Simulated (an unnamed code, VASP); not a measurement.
One calculation of KH3, two programs

```
K H
1.0
     1.34213   -5.33371    0.00000
     1.34213    5.33371    0.00000
     0.00000    0.00000    4.38770
K H
1 3
Cartesian
  0.0000 0.0000 0.3618
  0.6711 2.6669 4.8043
  0.6711 -2.6669 4.8043
  1.3421 0.0000 2.5668
```

Alike in both runs: functional PBE; k mesh 6 × 6 × 4; occupations gaussian, width 0.1 eV; no spin polarisation.

The unnamed code relaxed the structure, and its values are those at the end. VASP's run is a single point on that final structure, the one shown.

|  | VASP | unnamed code |
| --- | --- | --- |
| version | VASP 6.6.1 | unnamed code |
| potentials or method | VASP PAW PBE potentials, release 64 (K_sv, H) | scalar-relativistic, plane waves, PAW |
| plane-wave cutoff (eV) | 520 | 420 |
| valence electrons in the cell | 12 | 12 |

```tsv
	VASP	unnamed code	unnamed code less VASP
gap on the k mesh at the Fermi level (eV)	none	none	-
pressure (GPa)	0.0	-0.1	-0.04
rms of the force components (eV/Å)	0.012	0.012	-0.0001
```

A gap of «none» marks a metal or a gap that the smearing closes. With one functional, cell and mesh, what is left measures potentials, basis and numerics.

The k mesh is coarse, so the values compare programs but aren't converged.

Run times:

- unnamed code: 81 s of wall time on 1 thread of an Arm Neoverse V1, started by `dft run input.yaml --threads 1 --pin off --max-ram 2560MiB --backend cpu --events-out ev --progress --plain --runs-dir out`.

Each run was timed once on a host shared with other jobs, which can slow it. The unnamed code's time covers its whole relaxation, of 24 steps. The unnamed code was a development build. These times show the scale of the cost.
